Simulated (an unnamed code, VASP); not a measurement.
TiAl: VASP beside the unnamed code

Contents of INCAR:

```
ALGO = Fast ; EDIFF = 1E-6
ENCUT = 520 ; GGA = PS
ISIF = 2 ; ISMEAR = 0
LASPH = True ; LCHARG = False
LREAL = False ; LWAVE = False
NBANDS = 14 ; NELM = 100
PREC = Accurate ; SIGMA = 0.15
```

The input KPOINTS:

```
k-points
0
Gamma
  20 20 20
```

The input POSCAR:

```
TiAl
1.0
    3.1564740774      0.0000000000      0.0000000000
    0.0000000000      3.1564740774      0.0000000000
    0.0000000000      0.0000000000      3.2038211886
Ti Al
1 1
Direct
    0.0000000000      0.0000000000      0.0000000000
    0.5000000000      0.5000000000      0.5000000000
```

Input for the unnamed code:

```yaml
crystal:
  lattice:
    - [3.1564740774, 0.0, 0.0]
    - [0.0, 3.1564740774, 0.0]
    - [0.0, 0.0, 3.2038211886]
  atoms:
    - { symbol: Ti, position: [0.0, 0.0, 0.0] }
    - { symbol: Al, position: [0.5, 0.5, 0.5] }
basis:
  ecutwfc: 420
kpoints:
  mp_grid: { grid: [20, 20, 20] }
hamiltonian:
  xc: pbesol
scf:
  occupations: { method: gaussian, width: 0.15 }
output:
  forces: true
  stress: true
  eigenvalues: true
```

Change from the starting cell: strain +0.000 along x and y, +0.015 along z, atoms carried along.

Alike in both runs: task single point; functional PBEsol; k mesh 20 × 20 × 20; occupations gaussian, width 0.15 eV; no spin polarisation.

|  | VASP | unnamed code |
| --- | --- | --- |
| version | VASP 6.6.1 | unnamed code |
| potentials or method | VASP PAW PBE potentials, release 64 (Ti_sv, Al) | scalar-relativistic, plane waves, PAW |
| plane-wave cutoff (eV) | 520 | 420 |
| valence electrons in the cell | 15 | 15 |

VASP gave:

```
gap on the k mesh at the Fermi level (eV)                     : none
pressure (GPa)                                                : -1.6
traceless stress, the component that is largest in VASP (GPa) : 0.64
```

**Question.** Which values does the unnamed code return?

**Answer.** gap on the k mesh at the Fermi level (eV): none; pressure (GPa): -1.7; traceless stress, the component that is largest in VASP (GPa): 0.64.

VASP's potentials were made for PBE, not for PBEsol. A gap of «none» marks a metal or a gap that the smearing closes. The functional is the same, so the differences come from potentials, cutoffs and numerics.

Run times:

- unnamed code: 2.6 s of wall time on 2 threads of an AMD EPYC 9R45 (Zen 5), started by `dft run input.yaml --threads 2 --pin off --max-ram 5120MiB --backend cpu --events-out ev --progress --plain --runs-dir out`.

Each time is that of a single run on a shared host, so it is rough. A time includes anything else that the run computed. The unnamed code was a development build. These times show the scale of the cost.
